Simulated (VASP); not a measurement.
The system is SiSeS, a slab with vacuum.

```xyz
3
Lattice="3.3719 0.0000 0.0000 -1.6860 2.9202 0.0000 0.0000 0.0000 19.7630" Properties=species:S:1:pos:R:3 pbc="T T T"
Si    0.0000    0.0000    9.9576
S     0.0000    1.9468   11.2630
Se    1.6860    0.9734    8.5000
```

Base run:

```yaml
Program: VASP 6.6.1
Functional: PBE
Dispersion: D3(BJ)
Potentials_or_basis: VASP PAW PBE potentials, release 64 (Si, S, Se)
Cutoff: 400 eV
k_mesh: 36 × 36 × 1
Occupations: gaussian, width 0.05 eV
Spin: no spin polarisation
```

Its results: band gap on the k mesh 0.63 eV (least direct gap 1.42 eV); largest force 0.055 eV/Å.

Problem. The run is repeated on the same cell with these changes: k mesh from 36 × 36 × 1 to 9 × 9 × 1. What comes out?

Solution. Band gap on the k mesh 0.72 eV (least direct gap 1.48 eV); largest force 0.050 eV/Å.

A k mesh can miss the band edges.

Cost: of two timed runs behind this (PBE+D3(BJ) single point; inputs of 3 atoms), the shorter needed 39 s of wall time and the longer 5.6 min, on one MPI rank of Intel Xeon Platinum 8375C (Ice Lake). The hosts were shared, so the times are rough.
